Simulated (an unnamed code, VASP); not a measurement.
## One calculation of CdSiN2, two programs

```xyz
8
Lattice="3.0263 0.0000 0.0000 0.0000 3.0263 0.0000 0.0000 0.0000 10.1053" Properties=species:S:1:pos:R:3 pbc="T T T"
Cd    1.5131    0.0000    8.7070
Cd    0.0000    1.5131    1.3983
N     1.5131    1.5131    0.0000
N     0.0000    0.0000    3.2813
N     1.5131    1.5131    5.0526
N     0.0000    0.0000    6.8240
Si    1.5131    0.0000    3.9984
Si    0.0000    1.5131    6.1069
```

Alike in both runs: task single point; functional r2SCAN; k mesh 8 × 8 × 2; occupations fermi-dirac, width 0.02 eV; no spin polarisation.

|  | VASP | unnamed code |
| --- | --- | --- |
| version | VASP 6.6.1 | unnamed code |
| potentials or method | VASP PAW PBE potentials, release 64 (Cd_sv_GW, N, Si) | plane waves, PAW |
| plane-wave cutoff (eV) | 770 | 500 |
| valence electrons in the cell | 68 | 68 |

```tsv
	VASP	unnamed code	unnamed code less VASP
pressure (GPa)	12.5	12.6	+0.11
rms of the force components (eV/Å)	0.206	0.207	+0.0014
```

VASP's potentials were made for PBE, not for r2SCAN.

How long it took:

|  | VASP | unnamed code |
| --- | --- | --- |
| wall time | not given | 12 s |
| run on | 1 core | 2 threads |
| processor | Intel Xeon 6975P-C (Granite Rapids) | Arm Neoverse V2 |
| launch command | `mpirun -np 1 vasp_std > vasp.out` | `dft run input.yaml --threads 2 --pin off --max-ram 3686MiB --backend cpu --events-out ev --progress --plain --runs-dir out` |

Each run was timed once on a host shared with other jobs, which can slow it. A time includes anything else that the run computed. The unnamed code was a development build.
